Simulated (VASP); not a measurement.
# Cu (C2/m) in VASP: a series of runs

Runs on Cu. Level: PBE. Tasks: single point.

Program: VASP 6.6.1. These are calculated values, not measurements. Logs are shortened: lines on timing, memory, paths and dates and some standing lists are left out, and cuts for length are marked.

## (1) The cell of the first run

Symmetry: C2/m, No. 12, monoclinic system. The conventional cell has a = 8.062 Å, b = 2.477 Å, c = 2.514 Å, α = 90.00°, β = 90.00°, γ = 90.00°. Cu (site symmetry m) has 10 Cu at 2.42 to 2.65 Å within 3.2 Å.

## (2) Single point, PBE (atoms displaced along a vibrational mode)

The input, INCAR:

```
PREC     = Accurate       # precision mode
ENCUT    = 520            # plane-wave cutoff, eV
EDIFF    = 1E-6           # SCF threshold, eV
ISMEAR   = 0              # smearing method
SIGMA    = 0.15           # smearing width, eV
LREAL    = False          # projectors in reciprocal space
LASPH    = True           # aspherical terms in the spheres
NELM     = 60             # most SCF steps
ALGO     = Fast           # electronic algorithm
ISIF     = 2              # what is computed and relaxed
LWAVE    = False          # write WAVECAR
LCHARG   = False          # write CHGCAR
GGA      = PE             # functional
NBANDS   = 18             # bands
```

The input, KPOINTS:

```
Automatic mesh
0
Gamma
  18 18 18
```

The input, POSCAR:

```
Cu
1.0
    1.2386412945     -4.0308860292      0.0000000000
    1.2386412945      4.0308860292      0.0000000000
    0.0000000000      0.0000000000      2.5142119659
Cu
2
Direct
    0.1340351705      0.8659648295      0.2176638243
    0.8659648295      0.1340351705      0.7823361757
```

Potentials or basis: VASP PAW PBE potentials, release 64 (Cu).

The run is started by

```sh
$ cat potpaw_PBE.64/Cu/POTCAR > POTCAR
$ mpirun -np 1 vasp_std > vasp.out
```

OUTCAR:

```text
PREC = Accurate
   ENCUT = 520
   EDIFF = 1E-6
   ISMEAR = 0
   LREAL = False
   LASPH = True
   NELM = 60
   ISIF = 2
   GGA = PE

 ion  position               nearest neighbor table
   1  0.134  0.866  0.218-   2 2.42   2 2.50   2 2.50   2 2.59   2 2.65   2 2.65
   2  0.866  0.134  0.782-   1 2.42   1 2.50   1 2.50   1 2.59   1 2.65   1 2.65

  LATTYP: Found a base centered orthorhombic cell.
 ALAT       =     2.4772825890
 B/A-ratio  =     3.2542803531
 C/A-ratio  =     1.0149072121

  Lattice vectors:

 A1 = (   1.2386412945,  -4.0308860292,   0.0000000000)
 A2 = (   1.2386412945,   4.0308860292,   0.0000000000)
 A3 = (   0.0000000000,   0.0000000000,   2.5142119659)

Analysis of symmetry for initial positions (statically):
=====================================================================
 Subroutine PRICEL returns:
 Original cell was already a primitive cell.

 Routine SETGRP: Setting up the symmetry group for a
 base centered orthorhombic supercell.

 Subroutine GETGRP returns: Found  4 space group operations
 (whereof  4 operations were pure point group operations)
 out of a pool of  8 trial point group operations.

The static configuration has the point symmetry C_2h.

Analysis of symmetry for dynamics (positions and initial velocities):
=====================================================================
 Subroutine PRICEL returns:
 Original cell was already a primitive cell.

 Routine SETGRP: Setting up the symmetry group for a
 base centered orthorhombic supercell.

 Subroutine GETGRP returns: Found  4 space group operations
 (whereof  4 operations were pure point group operations)
 out of a pool of  8 trial point group operations.

The dynamic configuration has the point symmetry C_2h.

 Subroutine INISYM returns: Found  4 space group operations
 (whereof  4 operations are pure point group operations),
 and found     1 'primitive' translations

----------------------------------------------------------------------------------------

                                     Primitive cell

  volume of cell :      25.1060

  direct lattice vectors                    reciprocal lattice vectors
     1.238641295 -4.030886029  0.000000000     0.403668118 -0.124042207  0.000000000
     1.238641295  4.030886029  0.000000000     0.403668118  0.124042207  0.000000000
     0.000000000  0.000000000  2.514211966     0.000000000  0.000000000  0.397738939

  length of vectors
     4.216903418  4.216903418  2.514211966     0.422296600  0.422296600  0.397738939

  position of ions in fractional coordinates (direct lattice)
[... 72 lines left out ...]
   ICHARG =      2    charge: 1-file 2-atom 10-const
   ISPIN  =      1    spin polarized calculation?
   LNONCOLLINEAR =      F non collinear calculations
   LSORBIT =      F    spin-orbit coupling
   LASPH  =      T    aspherical Exc in radial PAW
   ENCUT  =  520.0 eV  38.22 Ry    6.18 a.u.   7.84  7.84  4.67*2*pi/ulx,y,z
   NELM   =     60;   NELMIN=  2; NELMDL= -5     # of ELM steps
   EDIFF  = 0.1E-05   stopping-criterion for ELM
   LREAL  =      F    real-space projection
[... 7 lines left out ...]
   TEBEG  =    0.0;   TEEND  =   0.0 temperature during run
   PSTRESS=    0.0 pullay stress
   NELECT =      22.0000    total number of electrons
   NUPDOWN=      -1.0000    fix difference up-down
   EMIN   =  10.00;   EMAX   =-10.00  energy-range for DOS
   EFERMI =   0.00;   METHOD = LEGACY
   ISMEAR =     0;   SIGMA  =   0.15  broadening in eV -4-tet -1-fermi 0-gaus
   EFERMI_NEDOS =   21; number of points for ismear=-14 and -15
   IALGO  =     68    algorithm
   IMIX   =      4    mixing-type and parameters
     AMIX     =   0.40;   BMIX     =  1.00
     AMIX_MAG =   1.60;   BMIX_MAG =  1.00
  volume/ion in A,a.u.               =      12.55        84.71
  Fermi-wavevector in a.u.,A,eV,Ry     =   1.566594  2.960433 33.391638  2.454216
  Thomas-Fermi vector in A             =   2.668899
   LORBIT       =      0    0 simple, 1 ext, 2 COOP (PROOUT), +10 PAW based schemes
   GGA     = PE    functional components
   LHFCALC =     F    Hartree Fock is set to
   AEXX    =    0.0000 exact exchange contribution
   IVDW    =     0    specifies the selected vdW correction
   LEPSILON=     F    determine dielectric tensor
   LRPA    =     F    only Hartree local field effects (RPA)
 non-spin polarized calculation
 RMM-DIIS sequential band-by-band and
 Gauss-broadening in eV      SIGMA  =   0.15
  energy-cutoff  :      520.00
  volume of cell :       25.11
 maximum number of plane-waves:       698
   NGX = 15   NGY = 15   NGZ =  9

 number of electron      21.9999998 magnetization

 Free energy of the ion-electron system (eV)
  ---------------------------------------------------
  ext. energy  EPLUGINS =         0.00000000
  ---------------------------------------------------
  free energy    TOTEN  =        -7.14653995 eV

  energy without entropy =       -7.14018911  energy(sigma->0) =       -7.14336453

 E-fermi :   6.8427     XC(G=0): -12.3362

 val. band max:        6.8421974045   @ k =   0.4444   0.4444   0.5000
 cond. band min:       6.8427986765   @ k =  -0.3333   0.2778   0.5000
 fundamental gap:      0.0006012720
 Fermi energy:         6.8427483704

 k-point     1 :       0.0000    0.0000    0.0000
  band No.  band energies     occupation
      1      -2.0517      2.00000
      2       2.1682      2.00000
      3       2.8599      2.00000
      4       3.2983      2.00000
      5       4.0060      2.00000
      6       4.1578      2.00000
[... 481 lines left out ...]
      5       3.8538      2.00000
      6       4.1305      2.00000
[... 10 lines left out ...]
     17      26.4856      0.00000
     18      29.8541      0.00000

 [... further k-points ...]

------------------------ aborting loop because EDIFF is reached ----------------------------------------

  FORCE on cell =-STRESS in cart. coord.  units (eV):
  Direction    XX          YY          ZZ          XY          YZ          ZX
  --------------------------------------------------------------------------------------
  -------------------------------------------------------------------------------------
  Total        0.2819762      0.4938767      0.2428315      0.0000000      0.0642730      0.0000000
  in kB       17.9947179     31.5174542     15.4966437      0.0000000      4.1016729      0.0000000
  external PRESSURE =      21.6696053 kB  Pullay stress =       0.0000000 kB

 VOLUME and BASIS-vectors are now :
 -----------------------------------------------------------------------------
  energy-cutoff  :      520.00
  volume of cell :       25.11
      direct lattice vectors                 reciprocal lattice vectors
     1.238641295 -4.030886029  0.000000000     0.403668118 -0.124042207  0.000000000
     1.238641295  4.030886029  0.000000000     0.403668118  0.124042207  0.000000000
     0.000000000  0.000000000  2.514211966     0.000000000  0.000000000  0.397738939

 POSITION                                       TOTAL-FORCE (eV/Angst)
 -----------------------------------------------------------------------------------
      1.23864      2.95033      0.54725         0.000000      0.015042      0.409847
      1.23864     -2.95033      1.96696         0.000000     -0.015042     -0.409847
 -----------------------------------------------------------------------------------
    total drift:                               -0.000000     -0.000000      0.000000

  FREE ENERGIE OF THE ION-ELECTRON SYSTEM (eV)
  ---------------------------------------------------
  free  energy   TOTEN  =        -7.1465399452 eV

  energy  without entropy=       -7.1401891107  energy(sigma->0) =       -7.14336453
```

OSZICAR:

```text
N       E                     dE             d eps       ncg     rms          rms(c)
DAV:   1     0.122766881637E+03    0.12277E+03   -0.10487E+04 59670   0.214E+03
DAV:   2    -0.267722798093E+01   -0.12544E+03   -0.11890E+03 55972   0.285E+02
DAV:   3    -0.877028946347E+01   -0.60931E+01   -0.58578E+01 62898   0.855E+01
DAV:   4    -0.883614845614E+01   -0.65859E-01   -0.65809E-01 66024   0.953E+00
DAV:   5    -0.883705979550E+01   -0.91134E-03   -0.91130E-03 68414   0.963E-01    0.106E+01
RMM:   6    -0.786651531469E+01    0.97054E+00   -0.10493E+01 64878   0.572E+01    0.630E+00
RMM:   7    -0.716294796647E+01    0.70357E+00   -0.19405E+00 64259   0.259E+01    0.129E+00
RMM:   8    -0.714736918818E+01    0.15579E-01   -0.48235E-02 67330   0.218E+00    0.225E-01
RMM:   9    -0.714637744822E+01    0.99174E-03   -0.10070E-02 69587   0.172E+00    0.476E-02
RMM:  10    -0.714652707750E+01   -0.14963E-03   -0.21506E-03 70405   0.556E-01    0.641E-02
RMM:  11    -0.714652447008E+01    0.26074E-05   -0.55490E-04 72211   0.278E-01    0.262E-02
RMM:  12    -0.714653372847E+01   -0.92584E-05   -0.18256E-04 72167   0.201E-01    0.518E-03
RMM:  13    -0.714653900609E+01   -0.52776E-05   -0.78250E-05 74956   0.830E-02    0.102E-02
RMM:  14    -0.714654002718E+01   -0.10211E-05   -0.16204E-05 59541   0.338E-02    0.826E-03
RMM:  15    -0.714653994524E+01    0.81941E-07   -0.10578E-06 37281   0.107E-02
   1 F= -.71465399E+01 E0= -.71433645E+01  d E =-.635083E-02
```

It took 4.9 min on 1 thread of Intel Xeon 6975P-C (Granite Rapids), shared host; peak memory 0.64 GiB.

What came out:

- Free energy: -7.1465 eV
- Pressure: 2.2 GPa
- Largest force: 0.410 eV/Å
- Band gap on the k mesh: zero (bands 11 and 12 overlap by 5.47 eV)

Forces in eV/Å, atoms in the order of the input:
```
Cu   0.000  0.015  0.410
Cu   0.000 -0.015 -0.410
```

Stress tensor (GPa, compression positive):
```
1.80 0.00 0.00
0.00 3.15 0.41
0.00 0.41 1.55
```

Levels at points of the mesh, in eV from the Fermi level:
| k point | band 9 | band 10 | band 11 | band 12 | band 13 | band 14 |
| --- | --- | --- | --- | --- | --- | --- |
| (0.00, 0.00, 0.00) | -1.76 | -1.64 | -1.47 | 0.08 | 4.60 | 14.52 |
| (0.50, 0.00, 0.00) | -2.00 | -1.64 | -0.46 | 1.19 | 2.49 | 6.62 |
| (0.50, 0.50, 0.00) | -2.09 | -1.86 | -1.58 | -1.47 | 13.30 | 14.94 |
| (0.00, 0.00, 0.50) | -1.70 | -1.64 | -0.25 | 0.19 | 7.42 | 8.56 |
| (0.50, 0.00, 0.50) | -1.26 | -1.25 | 3.38 | 3.96 | 6.86 | 7.57 |
| (0.50, 0.50, 0.50) | -1.62 | -1.53 | -0.81 | -0.62 | 3.39 | 3.51 |

Caveat: the cell differs from its parent crystal (atoms displaced along a vibrational mode).

## (3) Single point, PBE (atoms displaced along a vibrational mode)

The input, INCAR:

```
SYSTEM = Cu
PREC = Accurate ; ENCUT = 520
EDIFF = 1E-6 ; ISMEAR = 0
SIGMA = 0.15 ; LREAL = .FALSE.
LASPH = .TRUE. ; NELM = 60
ALGO = Fast ; ISIF = 2
LWAVE = .FALSE. ; LCHARG = .FALSE.
GGA = PE ; NBANDS = 18
```

The input, KPOINTS:

```
regular mesh
0
G
  18 18 18
  0 0 0
```

The input, POSCAR:

```
Cu
1.0
    1.2386412945     -4.0308860292      0.0000000000
    1.2386412945      4.0308860292      0.0000000000
    0.0000000000      0.0000000000      2.5142119659
Cu
2
Direct
    0.1340351705      0.8659648295      0.1529516989
    0.8659648295      0.1340351705      0.8470483011
```

Potentials or basis: VASP PAW PBE potentials, release 64 (Cu).

The run is started by

```sh
$ cat potpaw_PBE.64/Cu/POTCAR > POTCAR
$ mpirun -np 1 vasp_std > vasp.out
```

OUTCAR:

```text
SYSTEM = Cu
   PREC = Accurate
   ENCUT = 520
   EDIFF = 1E-6
   ISMEAR = 0
   LREAL = .FALSE.
   LASPH = .TRUE.
   NELM = 60
   ISIF = 2
   GGA = PE

 ion  position               nearest neighbor table
   1  0.134  0.866  0.153-   2 2.29   2 2.37   2 2.37   2 2.78
   2  0.866  0.134  0.847-   1 2.29   1 2.37   1 2.37   1 2.78

  LATTYP: Found a base centered orthorhombic cell.
 ALAT       =     2.4772825890
 B/A-ratio  =     3.2542803531
 C/A-ratio  =     1.0149072121

  Lattice vectors:

 A1 = (   1.2386412945,  -4.0308860292,   0.0000000000)
 A2 = (   1.2386412945,   4.0308860292,   0.0000000000)
 A3 = (   0.0000000000,   0.0000000000,   2.5142119659)

Analysis of symmetry for initial positions (statically):
=====================================================================
 Subroutine PRICEL returns:
 Original cell was already a primitive cell.

 Routine SETGRP: Setting up the symmetry group for a
 base centered orthorhombic supercell.

 Subroutine GETGRP returns: Found  4 space group operations
 (whereof  4 operations were pure point group operations)
 out of a pool of  8 trial point group operations.

The static configuration has the point symmetry C_2h.

Analysis of symmetry for dynamics (positions and initial velocities):
=====================================================================
 Subroutine PRICEL returns:
 Original cell was already a primitive cell.

 Routine SETGRP: Setting up the symmetry group for a
 base centered orthorhombic supercell.

 Subroutine GETGRP returns: Found  4 space group operations
 (whereof  4 operations were pure point group operations)
 out of a pool of  8 trial point group operations.

The dynamic configuration has the point symmetry C_2h.

 Subroutine INISYM returns: Found  4 space group operations
 (whereof  4 operations are pure point group operations),
 and found     1 'primitive' translations

[... 113 lines left out ...]
     AMIX     =   0.40;   BMIX     =  1.00
     AMIX_MAG =   1.60;   BMIX_MAG =  1.00
  volume/ion in A,a.u.               =      12.55        84.71
  Fermi-wavevector in a.u.,A,eV,Ry     =   1.566594  2.960433 33.391638  2.454216
  Thomas-Fermi vector in A             =   2.668899
   LORBIT       =      0    0 simple, 1 ext, 2 COOP (PROOUT), +10 PAW based schemes
   GGA     = PE    functional components
   LHFCALC =     F    Hartree Fock is set to
   AEXX    =    0.0000 exact exchange contribution
   IVDW    =     0    specifies the selected vdW correction
   LEPSILON=     F    determine dielectric tensor
   LRPA    =     F    only Hartree local field effects (RPA)
 non-spin polarized calculation
 RMM-DIIS sequential band-by-band and
 Gauss-broadening in eV      SIGMA  =   0.15
  energy-cutoff  :      520.00
  volume of cell :       25.11
 maximum number of plane-waves:       698
   NGX = 15   NGY = 15   NGZ =  9

 number of electron      22.0000002 magnetization

 Free energy of the ion-electron system (eV)
  ---------------------------------------------------
  ext. energy  EPLUGINS =         0.00000000
  ---------------------------------------------------
  free energy    TOTEN  =        -6.89697661 eV

  energy without entropy =       -6.89065408  energy(sigma->0) =       -6.89381535

 E-fermi :   6.8555     XC(G=0): -12.3147

 val. band max:        6.8554918535   @ k =   0.1667   0.1111   0.4444
 cond. band min:       6.8602727597   @ k =  -0.3889   0.3333   0.3333
 fundamental gap:      0.0047809062
 Fermi energy:         6.8555024323

 k-point     1 :       0.0000    0.0000    0.0000
  band No.  band energies     occupation
      1      -2.0404      2.00000
      2       2.3029      2.00000
      3       2.9106      2.00000
      4       3.2074      2.00000
      5       3.7388      2.00000
      6       4.3834      2.00000
[... 481 lines left out ...]
      5       3.6985      2.00000
      6       3.8011      2.00000
[... 10 lines left out ...]
     17      24.8950      0.00000
     18      30.4019      0.00000

 [... further k-points ...]

------------------------ aborting loop because EDIFF is reached ----------------------------------------

  FORCE on cell =-STRESS in cart. coord.  units (eV):
  Direction    XX          YY          ZZ          XY          YZ          ZX
  --------------------------------------------------------------------------------------
  -------------------------------------------------------------------------------------
  Total        0.5947819      2.4684241     -0.1195669      0.0000000      0.1529994      0.0000000
  in kB       37.9568679    157.5260582     -7.6303361      0.0000000      9.7638764      0.0000000
  external PRESSURE =      62.6175300 kB  Pullay stress =       0.0000000 kB

 VOLUME and BASIS-vectors are now :
 -----------------------------------------------------------------------------
  energy-cutoff  :      520.00
  volume of cell :       25.11
      direct lattice vectors                 reciprocal lattice vectors
     1.238641295 -4.030886029  0.000000000     0.403668118 -0.124042207  0.000000000
     1.238641295  4.030886029  0.000000000     0.403668118  0.124042207  0.000000000
     0.000000000  0.000000000  2.514211966     0.000000000  0.000000000  0.397738939

 POSITION                                       TOTAL-FORCE (eV/Angst)
 -----------------------------------------------------------------------------------
      1.23864      2.95033      0.38455         0.000000      0.086915      1.057870
      1.23864     -2.95033      2.12966         0.000000     -0.086915     -1.057870
 -----------------------------------------------------------------------------------
    total drift:                               -0.000000     -0.000000     -0.000000

  FREE ENERGIE OF THE ION-ELECTRON SYSTEM (eV)
  ---------------------------------------------------
  free  energy   TOTEN  =        -6.8969766127 eV

  energy  without entropy=       -6.8906540807  energy(sigma->0) =       -6.89381535
```

OSZICAR:

```text
N       E                     dE             d eps       ncg     rms          rms(c)
DAV:   1     0.123285014916E+03    0.12329E+03   -0.10442E+04 59580   0.213E+03
DAV:   2    -0.232275089383E+01   -0.12561E+03   -0.11899E+03 55928   0.285E+02
DAV:   3    -0.846826057137E+01   -0.61455E+01   -0.59274E+01 62584   0.859E+01
DAV:   4    -0.853620872538E+01   -0.67948E-01   -0.67902E-01 65968   0.969E+00
DAV:   5    -0.853716962253E+01   -0.96090E-03   -0.96086E-03 68160   0.100E+00    0.105E+01
RMM:   6    -0.758053909812E+01    0.95663E+00   -0.10092E+01 64841   0.562E+01    0.605E+00
RMM:   7    -0.691417184716E+01    0.66637E+00   -0.18608E+00 64211   0.255E+01    0.129E+00
RMM:   8    -0.689734822746E+01    0.16824E-01   -0.48560E-02 67339   0.221E+00    0.174E-01
RMM:   9    -0.689680061311E+01    0.54761E-03   -0.10032E-02 69992   0.168E+00    0.645E-02
RMM:  10    -0.689697127133E+01   -0.17066E-03   -0.24496E-03 70363   0.514E-01    0.647E-02
RMM:  11    -0.689697167662E+01   -0.40529E-06   -0.51233E-04 71979   0.296E-01    0.331E-02
RMM:  12    -0.689697229245E+01   -0.61583E-06   -0.17306E-04 72183   0.200E-01    0.452E-03
RMM:  13    -0.689697746936E+01   -0.51769E-05   -0.75892E-05 79378   0.761E-02    0.822E-03
RMM:  14    -0.689697859241E+01   -0.11231E-05   -0.46870E-06 54622   0.195E-02    0.995E-03
RMM:  15    -0.689697674419E+01    0.18482E-05   -0.31551E-06 51224   0.296E-02    0.322E-03
RMM:  16    -0.689697661265E+01    0.13153E-06   -0.38493E-07 35415   0.786E-03
   1 F= -.68969766E+01 E0= -.68938153E+01  d E =-.632253E-02
```

It took 5.8 min on 1 thread of Intel Xeon 6975P-C (Granite Rapids), shared host; peak memory 0.64 GiB.

Results:

| Item | Value |
| --- | --- |
| Free energy | -6.8970 eV |
| Pressure | 6.3 GPa |
| Largest force | 1.061 eV/Å |
| Band gap on the k mesh | zero (bands 11 and 12 overlap by 5.47 eV) |

Forces in eV/Å, atoms in the order of the input:
```
Cu   0.000  0.087  1.058
Cu   0.000 -0.087 -1.058
```

Levels at points of the mesh, in eV from the Fermi level:
```
           k point  band 8  band 9  band 10  band 11  band 12  band 13  band 14  band 15
(0.00, 0.00, 0.00)   -2.07   -1.92    -1.70    -1.62     0.08     4.64    15.70    17.27
(0.50, 0.00, 0.00)   -2.28   -1.85    -1.85    -0.45     1.19     2.49     6.65    12.62
(0.50, 0.50, 0.00)   -1.89   -1.79    -1.76    -1.70    -1.38    13.32    14.94    15.10
(0.00, 0.00, 0.50)   -2.58   -1.84    -1.67    -0.64     0.55     6.35     7.63     9.65
(0.50, 0.00, 0.50)   -1.52   -1.28    -1.28     3.07     4.72     5.97     7.67     8.61
(0.50, 0.50, 0.50)   -1.94   -1.89    -1.50    -0.31     0.02     2.94     3.26    17.55
```

Caveat: the cell differs from its parent crystal (atoms displaced along a vibrational mode); the stress differs along the axes, from -1 to 16 GPa; forces of over 1 eV/Å act on the atoms, so gaps and moduli don't describe the material at rest.
